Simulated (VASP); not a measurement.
MgZn3O4: single point with PBE

The system is MgZn3O4.

```xyz
8
Lattice="3.0461 -4.3099 0.0000 3.0461 4.3099 0.0000 0.0000 0.0000 3.0540" Properties=species:S:1:pos:R:3 pbc="T T T"
Mg    0.0000    0.0000    1.5270
Zn    1.5230    2.1550    0.0000
Zn    1.5230   -2.1550    0.0000
Zn    3.0461    0.0000    1.5270
O     4.5994    0.0000    0.0000
O     3.0461   -2.1723    1.5270
O     1.4928    0.0000    0.0000
O     3.0461    2.1723    1.5270
```

```
Program                : VASP 6.6.1
Task                   : single point
Functional             : PBE
Potentials or basis    : VASP PAW PBE potentials, release 64 (Mg, Zn, O)
Cutoff                 : 520 eV
k mesh                 : 6 × 6 × 10
Occupations            : gaussian, width 0.02 eV
Spin                   : no spin polarisation
Dipole correction      : no
Further INCAR settings : ALGO = Normal; EDIFF = 1e-06; NBANDS = 41
```

```yaml
Pressure: 0.4 GPa
Largest_force: 0.060 eV/Å
Band_gap_on_the_k_mesh: 1.16 eV
```

Forces in eV/Å, atoms in the order of the input:
```
Mg   0.000  0.000  0.000
Zn   0.000  0.000  0.000
Zn   0.000  0.000  0.000
Zn   0.000  0.000  0.000
O    0.060  0.000  0.000
O    0.000 -0.038  0.000
O   -0.060  0.000  0.000
O    0.000  0.038  0.000
```

Levels at points of the mesh, in eV from the valence-band top:
```csv
k point,band 27,band 28,band 29,band 30,band 31,band 32,band 33,band 34,band 35,band 36
"(0.00, 0.00, 0.00)",-1.20,-0.74,-0.72,-0.07,0.00,1.16,4.91,5.50,5.72,8.87
"(0.50, 0.00, 0.00)",-1.19,-0.86,-0.84,-0.56,-0.55,3.98,4.17,6.27,7.33,9.34
"(0.50, 0.50, 0.00)",-1.82,-1.60,-1.58,-0.88,-0.13,4.75,4.93,6.75,7.15,9.64
"(0.00, 0.00, 0.50)",-2.25,-2.10,-2.06,-0.77,-0.12,6.28,6.68,6.71,8.00,9.40
"(0.50, 0.00, 0.50)",-1.77,-1.66,-1.28,-1.20,-1.13,6.09,6.22,6.32,7.83,8.64
"(0.50, 0.50, 0.50)",-2.50,-0.73,-0.61,-0.07,0.00,4.05,5.51,5.53,5.69,8.85
```

Wall time 4.9 min on 1 thread of Intel Xeon 8481C, with other jobs on the host, peak memory 0.33 GiB.
